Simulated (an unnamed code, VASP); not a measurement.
# One calculation of CdSb3O, two programs

```
CELL_PARAMETERS angstrom
3.25442 0.00000 0.00000
0.00000 3.25442 0.00000
0.00000 0.00000 12.46007
ATOMIC_POSITIONS crystal
Cd 0.50000 0.50000 0.00000
Sb 0.00000 0.00000 0.50000
Sb 0.50000 0.50000 0.22615
Sb 0.50000 0.50000 0.77385
O 0.50000 0.50000 0.50000
```

Alike in both runs: functional PBE; k mesh 6 × 6 × 2; occupations gaussian, width 0.1 eV; no spin polarisation.

The unnamed code relaxed the structure, and its values are those at the end. VASP's run is a single point on that final structure, the one shown.

```csv
,VASP,unnamed code
version,VASP 6.6.1,unnamed code
potentials or method,"VASP PAW PBE potentials, release 64 (Cd_sv_GW, Sb_d_GW, O)","scalar-relativistic, plane waves, PAW"
plane-wave cutoff (eV),700,420
valence electrons in the cell,71,71
```

```csv
,VASP,unnamed code,unnamed code less VASP
gap on the k mesh at the Fermi level (eV),none,none,-
pressure (GPa),0.0,0.0,+0.04
```

A gap of «none» marks a metal or a gap that the smearing closes.

Neither program's run includes spin-orbit coupling.

Run times:

|  | unnamed code | VASP |
| --- | --- | --- |
| wall time | 35 s | not given |
| run on | 1 thread | 1 core |
| processor | Intel Xeon 6975P-C (Granite Rapids) | AMD EPYC 7R43 (Zen 3) |
| launch command | `dft run input.yaml --threads 1 --pin off --max-ram 2560MiB --backend cpu --events-out ev --progress --plain --runs-dir out` | `mpirun -np 1 vasp_std > vasp.out` |

Each run was timed once on a shared host, so it is rough. The unnamed code's time covers its whole relaxation, of 8 steps. The unnamed code was a development build. These times show the scale of the cost.
